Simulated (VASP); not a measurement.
# MgF2 (I4/mmm) in VASP: settings compared

Aim: see how the results for MgF2 move with the level of theory and the settings. Levels: HSE06, r2SCAN. Tasks: single point.

Everything below comes from runs of VASP 6.6.1. Logs are shortened: lines on timing, memory, paths and dates and some standing lists are left out, and cuts for length are marked.

**1. The cell of the first run**

Symmetry: I4/mmm, No. 139, tetragonal system. Conventional cell: a = 3.481 Å, b = 3.481 Å, c = 5.048 Å, α = 90.00°, β = 90.00°, γ = 90.00°. Mg (site symmetry 4/mmm) has 8 F at 2.15 Å within 2.8 Å. Within 2.8 Å of F (site symmetry -4m2) lie 4 Mg at 2.15 Å and 6 F at 2.46 to 2.52 Å.

**2. Single point, HSE06 (uniaxial x strain +2.5%)**

File POSCAR:

```
MgF2
1.0
    0.0000000000      2.4613375091      2.4613375091
    2.5238554818      0.0000000000      2.4613375091
    2.5238554818      2.4613375091      0.0000000000
Mg F
1 2
Direct
    0.0000000000      0.0000000000      0.0000000000
    0.2500000000      0.2500000000      0.2500000000
    0.7500000000      0.7500000000      0.7500000000
```

File INCAR.step1:

```
SYSTEM = MgF2
ALGO = Normal
EDIFF = 1E-5
ENCUT = 520
GGA = PE
ISIF = 2
ISMEAR = 0
LASPH = .True.
LCHARG = .False.
LREAL = .False.
LWAVE = .True.
NBANDS = 15
NELM = 100
PREC = Accurate
SIGMA = 0.01
```

File INCAR.step2:

```
SYSTEM = MgF2
ALGO = Normal
EDIFF = 1E-6
ENCUT = 520
GGA = PE
HFSCREEN = 0.2079
ISIF = 2
ISMEAR = 0
ISTART = 1
LASPH = .True.
LCHARG = .False.
LHFCALC = .True.
LREAL = .False.
LWAVE = .False.
NBANDS = 15
NELM = 100
PREC = Accurate
PRECFOCK = Normal
SIGMA = 0.01
```

File KPOINTS:

```
k-points
0
Gamma
  6 6 6
  0 0 0
```

Potentials or basis: VASP PAW PBE potentials, release 64 (Mg, F).

Started as:

```console
cat potpaw_PBE.64/Mg/POTCAR potpaw_PBE.64/F/POTCAR > POTCAR
cp INCAR.step1 INCAR
mpirun -np 1 vasp_std > vasp.out
cp INCAR.step2 INCAR
mpirun -np 1 vasp_std > vasp.out
```

OUTCAR:

```text
SYSTEM = MgF2
   EDIFF = 1E-6
   ENCUT = 520
   GGA = PE
   HFSCREEN = 0.2079
   ISIF = 2
   ISMEAR = 0
   ISTART = 1
   LASPH = .True.
   LHFCALC = .True.
   LREAL = .False.
   NELM = 100
   PREC = Accurate
   PRECFOCK = Normal

 ion  position               nearest neighbor table
   1  0.000  0.000  0.000-   3 2.15   3 2.15   3 2.15   2 2.15   3 2.15   2 2.15   2 2.15   2 2.15

   2  0.250  0.250  0.250-   1 2.15   1 2.15   1 2.15   1 2.15
   3  0.750  0.750  0.750-   1 2.15   1 2.15   1 2.15   1 2.15

  LATTYP: Found a body centered tetragonal cell.
 ALAT       =     3.4808568869
 C/A-ratio  =     1.4501345868

  Lattice vectors:

 A1 = (   2.5238554818,   0.0000000000,   2.4613375091)
 A2 = (   2.5238554818,   0.0000000000,  -2.4613375091)
 A3 = (  -2.5238554818,   2.4613375091,   0.0000000000)

Analysis of symmetry for initial positions (statically):
=====================================================================
 Subroutine PRICEL returns:
 Original cell was already a primitive cell.

 Routine SETGRP: Setting up the symmetry group for a
 body centered tetragonal supercell.

 Subroutine GETGRP returns: Found 16 space group operations
 (whereof 16 operations were pure point group operations)
 out of a pool of 16 trial point group operations.

The static configuration has the point symmetry D_4h.

Analysis of symmetry for dynamics (positions and initial velocities):
=====================================================================
 Subroutine PRICEL returns:
 Original cell was already a primitive cell.

 Routine SETGRP: Setting up the symmetry group for a
 body centered tetragonal supercell.

 Subroutine GETGRP returns: Found 16 space group operations
 (whereof 16 operations were pure point group operations)
 out of a pool of 16 trial point group operations.

The dynamic configuration has the point symmetry D_4h.

 Subroutine INISYM returns: Found 16 space group operations
 (whereof 16 operations are pure point group operations),
 and found     1 'primitive' translations

----------------------------------------------------------------------------------------

                                     Primitive cell

  volume of cell :      30.5800

  direct lattice vectors                    reciprocal lattice vectors
     0.000000000  2.461337509  2.461337509    -0.198109600  0.203141584  0.203141584
     2.523855482  0.000000000  2.461337509     0.198109600 -0.203141584  0.203141584
     2.523855482  2.461337509  0.000000000     0.198109600  0.203141584 -0.203141584

  length of vectors
     3.480856887  3.525340952  3.525340952     0.348970514  0.348970514  0.348970514

  position of ions in fractional coordinates (direct lattice)
     0.000000000  0.000000000  0.000000000
     0.250000000  0.250000000  0.250000000
     0.750000000  0.750000000  0.750000000

  ion indices of the primitive-cell ions
   primitive index   ion index
                 1           1
                 2           2
                 3           3

----------------------------------------------------------------------------------------

 KPOINTS: k-points

Automatic generation of k-mesh.
 Grid dimensions read from file:
 generate k-points for:    6    6    6

 Generating k-lattice:

  Cartesian coordinates                     Fractional coordinates (reciprocal lattice)
    -0.033018267  0.033856931  0.033856931     0.166666667  0.000000000  0.000000000
     0.033018267 -0.033856931  0.033856931     0.000000000  0.166666667  0.000000000
     0.033018267  0.033856931 -0.033856931     0.000000000  0.000000000  0.166666667

  Length of vectors
     0.058161752  0.058161752  0.058161752

  Shift w.r.t. Gamma in fractional coordinates (k-lattice)
     0.000000000  0.000000000  0.000000000

 Subroutine IBZKPT returns following result:
 ===========================================

 Found     30 irreducible k-points:

 Following reciprocal coordinates:
            Coordinates               Weight
  0.000000  0.000000  0.000000      1.000000
  0.166667 -0.000000 -0.000000      8.000000
  0.333333  0.000000  0.000000      8.000000
  0.500000 -0.000000 -0.000000      4.000000
  0.166667  0.166667  0.000000      4.000000
  0.333333  0.166667 -0.000000     16.000000
[... 16 lines left out ...]
 -0.333333  0.500000  0.166667      4.000000
  0.333333 -0.333333  0.166667      8.000000
 [... further k-points ...]
   k-points           NKPTS =     30   k-points in BZ     NKDIM =    216   number of bands    NBANDS=     15
   number of dos      NEDOS =    301   number of ions     NIONS =      3
   total plane-waves  NPLWV =  21952
   dimension x,y,z NGX =    28 NGY =   28 NGZ =   28
   dimension x,y,z NGXF=    56 NGYF=   56 NGZF=   56
   ions per type =               1   2
   NGX,Y,Z   is equivalent  to a cutoff of  13.37, 13.20, 13.20 a.u.
   NGXF,Y,Z  is equivalent  to a cutoff of  26.75, 26.41, 26.41 a.u.
 SYSTEM =  MgF2
   PREC   = accura    normal or accurate (medium, high low for compatibility)
   ISTART =      1    job   : 0-new  1-cont  2-samecut
   ICHARG =      0    charge: 1-file 2-atom 10-const
   ISPIN  =      1    spin polarized calculation?
   LNONCOLLINEAR =      F non collinear calculations
   LSORBIT =      F    spin-orbit coupling
   LASPH  =      T    aspherical Exc in radial PAW
   ENCUT  =  520.0 eV  38.22 Ry    6.18 a.u.   6.47  6.55  6.55*2*pi/ulx,y,z
   NELM   =    100;   NELMIN=  2; NELMDL=  0     # of ELM steps
   EDIFF  = 0.1E-05   stopping-criterion for ELM
   LREAL  =      F    real-space projection
   EDIFFG = 0.1E-04   stopping-criterion for IOM
   NSW    =      0    number of steps for IOM
   IBRION =     -1    ionic relax: 0-MD 1-quasi-New 2-CG
   NFREE  =      0    steps in history (QN), initial steepest desc. (CG)
   ISIF   =      2    stress and relaxation
   ISYM   =      3    0-nonsym 1-usesym 2-fastsym
   POTIM  = 0.5000    time-step for ionic-motion
   TEBEG  =    0.0;   TEEND  =   0.0 temperature during run
   PSTRESS=    0.0 pullay stress
   NELECT =      16.0000    total number of electrons
   NUPDOWN=      -1.0000    fix difference up-down
   EMIN   =  10.00;   EMAX   =-10.00  energy-range for DOS
   EFERMI =   0.00;   METHOD = LEGACY
   ISMEAR =     0;   SIGMA  =   0.01  broadening in eV -4-tet -1-fermi 0-gaus
   EFERMI_NEDOS =   21; number of points for ismear=-14 and -15
   IALGO  =     38    algorithm
   IMIX   =      1    mixing-type and parameters
     AMIX     =   0.40;   BMIX     =  1.00
     AMIX_MAG =   1.60;   BMIX_MAG =  1.00
  volume/ion in A,a.u.               =      10.19        68.79
  Fermi-wavevector in a.u.,A,eV,Ry     =   1.319175  2.492880 23.677182  1.740224
  Thomas-Fermi vector in A             =   2.449092
   LORBIT       =      0    0 simple, 1 ext, 2 COOP (PROOUT), +10 PAW based schemes
   GGA     = PE    functional components
   LHFCALC =     T    Hartree Fock is set to
   PRECFOCK=normal    Normal, Fast or Accurate (Low or Medium for compatibility)
   ENCUT4O =  -1.0   cutoff for four orbital integrals eV
   NKREDX  =     1    reduce k-point grid by
   NKREDY  =     1    reduce k-point grid by
   NKREDZ  =     1    reduce k-point grid by
   AEXX    =    0.2500 exact exchange contribution
   HFSCREEN=    0.2079 screening length (either q_TF or 0.3 A-1)
   HFSCREENC=   0.2079 screening length for correlation (either q_TF or 0.3 A-1)
   ENCUTFOCK=  -1.0 apply spherical cutoff to Coloumb kernel
   IVDW    =     0    specifies the selected vdW correction
   LEPSILON=     F    determine dielectric tensor
   LRPA    =     F    only Hartree local field effects (RPA)
 non-spin polarized calculation
 Gauss-broadening in eV      SIGMA  =   0.01
  energy-cutoff  :      520.00
  volume of cell :       30.58
 maximum number of plane-waves:       853
 NGX is ok and might be reduce to    28
  NGX = 20; NGY = 20; NGZ = 20

 number of electron      16.0000002 magnetization

 Free energy of the ion-electron system (eV)
  ---------------------------------------------------
  ext. energy  EPLUGINS =         0.00000000
  ---------------------------------------------------
  free energy    TOTEN  =       -18.62973069 eV

  energy without entropy =      -18.62973069  energy(sigma->0) =      -18.62973069

 E-fermi :  -1.4880     XC(G=0):  -8.2923

 val. band max:       -1.5600301105   @ k =   0.5000   0.5000   0.0000
 cond. band min:       6.8091956491   @ k =   0.0000   0.0000   0.0000
 fundamental gap:      8.3692257597
 Fermi energy:        -1.4879964314

 k-point     1 :       0.0000    0.0000    0.0000
  band No.  band energies     occupation
      1     -24.6199      2.00000
      2     -22.6887      2.00000
      3      -4.4713      2.00000
      4      -4.4713      2.00000
      5      -4.3395      2.00000
      6      -2.4972      2.00000
      7      -2.2180      2.00000
      8      -2.2180      2.00000
      9       6.8092      0.00000
     10      15.5444      0.00000
     11      15.5444      0.00000
     12      15.5786      0.00000
     13      18.8722      0.00000
     14      19.5122      0.00000
     15      22.0862      0.00000

 k-point     2 :       0.1667   -0.0000   -0.0000
  band No.  band energies     occupation
      1     -24.4792      2.00000
      2     -22.8104      2.00000
      3      -4.4403      2.00000
      4      -4.3672      2.00000
      5      -4.2818      2.00000
      6      -2.8404      2.00000
      7      -2.5434      2.00000
      8      -2.4296      2.00000
      9       7.7451      0.00000
     10      14.7445      0.00000
     11      16.0208      0.00000
     12      16.0416      0.00000
     13      18.9854      0.00000
     14      19.5619      0.00000
     15      23.3661      0.00000
[... 365 lines left out ...]
      3      -6.0871      2.00000
      4      -5.4455      2.00000
      5      -4.5019      2.00000
      6      -2.7943      2.00000
      7      -2.0436      2.00000
      8      -1.6529      2.00000
      9      12.4080      0.00000
     10      13.7600      0.00000
     11      14.0340      0.00000
     12      16.5517      0.00000
     13      18.9574      0.00000
     14      21.7177      0.00000
     15      22.7141      0.00000

 k-point    24 :       0.3333   -0.3333    0.1667
  band No.  band energies     occupation
      1     -23.5770      2.00000
      2     -23.5689      2.00000
      3      -5.6170      2.00000
      4      -5.5205      2.00000
      5      -3.7593      2.00000
      6      -3.7414      2.00000
      7      -2.0163      2.00000
      8      -1.9556      2.00000
      9      12.4040      0.00000
     10      13.0025      0.00000
     11      15.9027      0.00000
     12      15.9844      0.00000
     13      19.2248      0.00000
     14      19.9258      0.00000
     15      24.2411      0.00000

 [... further k-points ...]

------------------------ aborting loop because EDIFF is reached ----------------------------------------

  FORCE on cell =-STRESS in cart. coord.  units (eV):
  Direction    XX          YY          ZZ          XY          YZ          ZX
  --------------------------------------------------------------------------------------
  -------------------------------------------------------------------------------------
  Total       -1.2891946     -0.0559202     -0.0559202      0.0000000      0.0000000     -0.0000000
  in kB      -67.5448486     -2.9298325     -2.9298325      0.0000000      0.0000000     -0.0000000
  external PRESSURE =     -24.4681712 kB  Pullay stress =       0.0000000 kB

 VOLUME and BASIS-vectors are now :
 -----------------------------------------------------------------------------
  energy-cutoff  :      520.00
  volume of cell :       30.58
      direct lattice vectors                 reciprocal lattice vectors
     0.000000000  2.461337509  2.461337509    -0.198109600  0.203141584  0.203141584
     2.523855482  0.000000000  2.461337509     0.198109600 -0.203141584  0.203141584
     2.523855482  2.461337509  0.000000000     0.198109600  0.203141584 -0.203141584

 POSITION                                       TOTAL-FORCE (eV/Angst)
 -----------------------------------------------------------------------------------
      0.00000      0.00000      0.00000        -0.000000      0.000000      0.000000
      1.26193      1.23067      1.23067         0.000000      0.000000      0.000000
      3.78578      3.69201      3.69201         0.000000     -0.000000     -0.000000
 -----------------------------------------------------------------------------------
    total drift:                                0.000144     -0.000000     -0.000000

  FREE ENERGIE OF THE ION-ELECTRON SYSTEM (eV)
  ---------------------------------------------------
  free  energy   TOTEN  =       -18.6297306882 eV

  energy  without entropy=      -18.6297306882  energy(sigma->0) =      -18.62973069
```

Run time: 26 min. Hardware: 1 thread of Intel Xeon Platinum 8559C (Emerald Rapids), shared host; peak memory 0.28 GiB.

Results:

```
Free energy            : -18.6297 eV
Pressure               : -2.4 GPa
Band gap on the k mesh : 8.37 eV (least direct gap 9.03 eV)
```

Caveat: the cell differs from its parent crystal (uniaxial x strain +2.5%); the stress differs along the axes, from -7 to -0 GPa; the structure was generated, so it needn't be the stable form of MgF2; the PAW data sets were made with another functional, which shifts forces and pressure a little.

**3. Single point, r2SCAN (uniaxial x strain +2.5%)**

POSCAR is that of step 2.

File INCAR.step1:

```
  ALGO = Normal
  EDIFF = 1E-4
  ENCUT = 520
  GGA = PE
  ISMEAR = 0
  LASPH = True
  LCHARG = False
  LREAL = False
  LWAVE = True
  NBANDS = 15
  NELM = 100
  PREC = Accurate
  SIGMA = 0.01
```

File INCAR.step2:

```
  ALGO = Normal
  EDIFF = 1E-6
  ENCUT = 520
  ISIF = 2
  ISMEAR = 0
  ISTART = 1
  LASPH = True
  LCHARG = False
  LMIXTAU = True
  LREAL = False
  LWAVE = False
  METAGGA = R2SCAN
  NBANDS = 15
  NELM = 100
  PREC = Accurate
  SIGMA = 0.01
```

File KPOINTS:

```
k-points
0
Gamma
  10 10 10
```

Potentials or basis: VASP PAW PBE potentials, release 64 (Mg, F).

Started as:

```console
cat potpaw_PBE.64/Mg/POTCAR potpaw_PBE.64/F/POTCAR > POTCAR
cp INCAR.step1 INCAR
mpirun -np 1 vasp_std > vasp.out
cp INCAR.step2 INCAR
mpirun -np 1 vasp_std > vasp.out
```

It took 88 s on 1 thread of Intel Xeon Platinum 8559C (Emerald Rapids), shared host; peak memory 0.18 GiB.

It converged, with:

| Item | Value |
| --- | --- |
| Free energy | -21.4144 eV |
| Pressure | -4.1 GPa |
| Band gap on the k mesh | 7.04 eV (least direct gap 7.68 eV) |

Stress tensor (GPa, compression positive):
```
-8.45  0.00  0.00
 0.00 -1.95  0.00
 0.00  0.00 -1.95
```

Levels at points of the mesh, in eV from the valence-band top:
```csv
k point,band 5,band 6,band 7,band 8,band 9,band 10,band 11,band 12
"(0.00, 0.00, 0.00)",-2.67,-0.92,-0.64,-0.64,7.04,15.80,15.80,15.83
"(0.50, 0.00, 0.00)",-1.99,-1.95,-1.93,-1.88,11.78,12.49,18.56,18.77
"(0.50, 0.50, 0.00)",-3.40,-0.57,-0.31,0.00,11.96,13.26,14.10,18.49
"(0.00, 0.50, 0.50)",-3.41,-0.37,-0.37,-0.19,12.20,13.37,13.82,18.78
```

Caveat: the cell differs from its parent crystal (uniaxial x strain +2.5%); the stress differs along the axes, from -8 to -2 GPa; the structure was generated, so it needn't be the stable form of MgF2; the PAW data sets were made with another functional, which shifts forces and pressure a little. A k mesh can miss the band edges.

**4. Single point, r2SCAN (biaxial xy strain +1.1%)**

File POSCAR:

```
MgF2
1.0
    0.0000000000      2.4891506229      2.4613375091
    2.4891506229      0.0000000000      2.4613375091
    2.4891506229      2.4891506229      0.0000000000
Mg F
1 2
Direct
    0.0000000000      0.0000000000      0.0000000000
    0.2500000000      0.2500000000      0.2500000000
    0.7500000000      0.7500000000      0.7500000000
```

File INCAR.step1:

```
SYSTEM = MgF2
ALGO = Normal ; EDIFF = 1E-4
ENCUT = 520 ; GGA = PE
ISMEAR = 0 ; LASPH = .TRUE.
LCHARG = .FALSE. ; LREAL = .FALSE.
LWAVE = .TRUE. ; NBANDS = 15
NELM = 100 ; PREC = Accurate
SIGMA = 0.01
```

File INCAR.step2:

```
SYSTEM = MgF2
ALGO = Normal ; EDIFF = 1E-6
ENCUT = 520 ; ISIF = 2
ISMEAR = 0 ; ISTART = 1
LASPH = .TRUE. ; LCHARG = .FALSE.
LMIXTAU = .TRUE. ; LREAL = .FALSE.
LWAVE = .FALSE. ; METAGGA = R2SCAN
NBANDS = 15 ; NELM = 100
PREC = Accurate ; SIGMA = 0.01
```

File KPOINTS:

```
k-points
0
G
  10 10 10
  0 0 0
```

Started as:

```console
cat potpaw_PBE.64/Mg/POTCAR potpaw_PBE.64/F/POTCAR > POTCAR
cp INCAR.step1 INCAR
mpirun -np 1 vasp_std > vasp.out
cp INCAR.step2 INCAR
mpirun -np 1 vasp_std > vasp.out
```

Wall time 84 s (1 thread of Intel Xeon Platinum 8559C (Emerald Rapids), shared host); peak memory 0.19 GiB.

Results (log left out):

* Free energy: -21.4244 eV
* Pressure: -3.9 GPa
* Band gap on the k mesh: 7.08 eV (least direct gap 7.72 eV)

Stress tensor (GPa, compression positive):
```
-4.86  0.00  0.00
 0.00 -4.86  0.00
 0.00  0.00 -1.91
```

Levels at points of the mesh, in eV from the valence-band top:
| k point | band 4 | band 5 | band 6 | band 7 | band 8 | band 9 | band 10 | band 11 | band 12 | band 13 |
| --- | --- | --- | --- | --- | --- | --- | --- | --- | --- | --- |
| (0.00, 0.00, 0.00) | -2.73 | -2.73 | -0.77 | -0.77 | -0.64 | 7.08 | 15.83 | 15.84 | 15.84 | 19.43 |
| (0.50, 0.00, 0.00) | -2.48 | -1.98 | -1.95 | -1.94 | -1.90 | 11.82 | 12.54 | 18.65 | 18.75 | 18.99 |
| (0.50, 0.50, 0.00) | -3.46 | -3.46 | -0.43 | -0.43 | 0.00 | 11.99 | 13.31 | 14.13 | 18.71 | 18.71 |
| (0.50, 0.00, 0.50) | -3.47 | -3.41 | -0.46 | -0.34 | -0.09 | 12.10 | 13.35 | 14.00 | 18.69 | 18.84 |

Caveat: the cell differs from its parent crystal (biaxial xy strain +1.1%); the cell stands under tension; the structure was generated, so it needn't be the stable form of MgF2; the PAW data sets were made with another functional, which shifts forces and pressure a little. A k mesh can miss the band edges.

**5. The runs side by side**

```tsv
level	cell	k mesh	grid for exact exchange (PRECFOCK)	share of exact exchange	screening parameter	gap on the mesh (eV)	pressure (GPa)
HSE06	a = 3.481, b = 3.525, c = 3.525 Å, angles 59.2, 60.4, 60.4°, 3 atoms	6 × 6 × 6	Normal	0.25	0.2079 1/Å	8.37	-2.4
r2SCAN	a = 3.481, b = 3.525, c = 3.525 Å, angles 59.2, 60.4, 60.4°, 3 atoms	10 × 10 × 10	-	-	-	7.04	-4.1
r2SCAN	a = 3.501, b = 3.501, c = 3.520 Å, angles 59.8, 59.8, 60.4°, 3 atoms	10 × 10 × 10	-	-	-	7.08	-3.9
```

Alike in all rows: task single point; potentials or basis VASP PAW PBE potentials, release 64 (Mg, F); no spin polarisation; cutoff (eV) 520; smearing gaussian 0.01 eV.

Caveats: the structure was generated, so it needn't be the stable form of MgF2; the PAW data sets were made with another functional, which shifts forces and pressure a little; the stress differs along the axes, from -7 to -0 GPa (at least some runs); the stress differs along the axes, from -8 to -2 GPa (at least some runs); the cell stands under tension (at least some runs).

Total energies depend on the potentials used, so only differences within one code and one set of settings carry meaning.
